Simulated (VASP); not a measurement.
# TaN: single point with PBEsol

The system is TaN.

```
CELL_PARAMETERS angstrom
0.27873 2.37339 2.37339
2.37339 0.27873 2.37339
2.37339 2.37339 0.27873
ATOMIC_POSITIONS crystal
Ta 0.50000 0.50000 0.50000
N 0.00000 0.00000 0.00000
```

```
Program                : VASP 6.6.1
Task                   : single point
Functional             : PBEsol
Potentials or basis    : VASP PAW PBE potentials, release 64 (Ta_pv, N)
Cutoff                 : 520 eV
k mesh                 : 20 × 20 × 20
Occupations            : gaussian, width 0.15 eV
Spin                   : no spin polarisation
Dipole correction      : no
Further INCAR settings : ALGO = Normal; EDIFF = 1e-07; NBANDS = 15
```

```json
{
 "Pressure": "-14.0 GPa",
 "Band gap on the k mesh": "zero (bands 8 and 9 overlap by 2.06 eV)"
}
```

Stress tensor (GPa, compression positive):
```
-14.01  -5.85  -5.85
 -5.85 -14.01  -5.85
 -5.85  -5.85 -14.01
```

Levels at points of the mesh, in eV from the Fermi level:
```
           k point  band 6  band 7  band 8  band 9  band 10  band 11
(0.00, 0.00, 0.00)   -3.58   -2.54   -2.54   -1.02    -1.02     1.06
(0.50, 0.00, 0.00)   -7.77   -5.98   -0.31    3.91     4.17     4.29
(0.50, 0.50, 0.00)   -4.88   -4.30   -3.36    2.08     2.88     4.04
(0.50, 0.50, 0.50)   -5.50   -5.50    1.04    1.49     1.49     5.28
```

Run time: 3.2 min on 1 thread of Intel(R) Xeon(R) Platinum 8559C (Emerald Rapids), on a shared host, peak memory 0.39 GiB.

Caveat: the cell stands under tension; the PAW data sets were made with another functional, which shifts forces and pressure a little; spin-orbit coupling is left out, which moves the levels of the heavy elements.
